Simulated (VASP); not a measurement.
TaCl2F:

```
Ta Cl F
1.0
     3.02285   -3.11790    0.00000
     3.02285    3.11790    0.00000
     0.00000    0.00000    5.50094
Ta Cl F
1 2 1
Direct
  0.00000 0.00000 0.50000
  0.00000 0.50000 0.50000
  0.50000 0.00000 0.50000
  0.50000 0.50000 0.50000
```

The cell was generated, and may not be a known phase.

| Item | Value |
| --- | --- |
| Program | VASP 6.6.1 |
| Task | relaxation of cell and atoms |
| Functional | PBE |
| Potentials or basis | VASP PAW PBE potentials, release 64 (Ta_pv, Cl, F) |
| Cutoff | 600 eV |
| k mesh | 3 × 3 × 3 |
| Occupations | gaussian, width 0.15 eV |
| Spin | no spin polarisation |

At the start: pressure 24.3 GPa; volume 25.92 Å³/atom.

Where does the relaxation end?

Over 21 steps the energy falls by 835.5 meV/atom and the volume is 18.62 Å³/atom (-28.2 %); space group Cmmm (No. 65, to 0.1 Å) before, P4/mmm (No. 123, to 0.1 Å).

The path:
```tsv
step	energy change (eV)	largest force (eV/Å)	pressure (GPa)	volume (Å³)
1	0.0000	0.0000	24.30	103.69
2	0.3697	0.0000	-8.84	170.64
3	-2.1378	0.0000	-1.76	129.43
4	-2.1535	0.0000	-0.92	127.70
5	-2.1559	0.0000	-0.40	126.70
6	-2.1554	0.0000	-0.66	127.18
7	-2.1656	0.0000	-0.70	125.90
8	-2.2091	0.0000	-1.05	122.07
9	-2.2955	0.0000	-1.16	114.38
10	-2.5765	0.0000	-1.89	98.93
11	-2.9579	0.0000	4.08	67.90
12	-2.8132	0.0000	-2.49	91.26
13	-3.2423	0.0000	-2.42	79.59
14	-3.2916	0.0000	-0.60	73.74
15	-3.3025	0.0000	-1.56	76.02
16	-3.3001	0.0000	2.58	71.87
17	-3.3139	0.0000	0.30	73.99
18	-3.3242	0.0000	0.27	73.97
19	-3.3404	0.0000	0.28	73.82
20	-3.3407	0.0000	0.29	73.79
21	-3.3421	0.0000	-0.03	74.47
```

Final structure:
```
CELL_PARAMETERS angstrom
3.38506 -3.39404 0.00000
3.38506 3.39404 0.00000
0.00000 0.00000 3.24078
ATOMIC_POSITIONS crystal
Ta 0.00000 0.00000 0.50000
Cl 0.00000 0.50000 0.50000
Cl 0.50000 0.00000 0.50000
F 0.50000 0.50000 0.50000
```

Caveat: the k points lie up to 0.65 Å⁻¹ apart in the final cell; the volume moved by over 15 % at a fixed basis, so the end points are rough; the relaxation moved the vacuum too, so the length across it says nothing of the material.

The PBE cell relaxation behind this (4 atoms in its input) took 7.4 min of wall time on one MPI rank of Intel Xeon (Emerald Rapids). The command was `mpirun -np 1 vasp_std > vasp.out`. The host was shared with other jobs, which can slow a run.
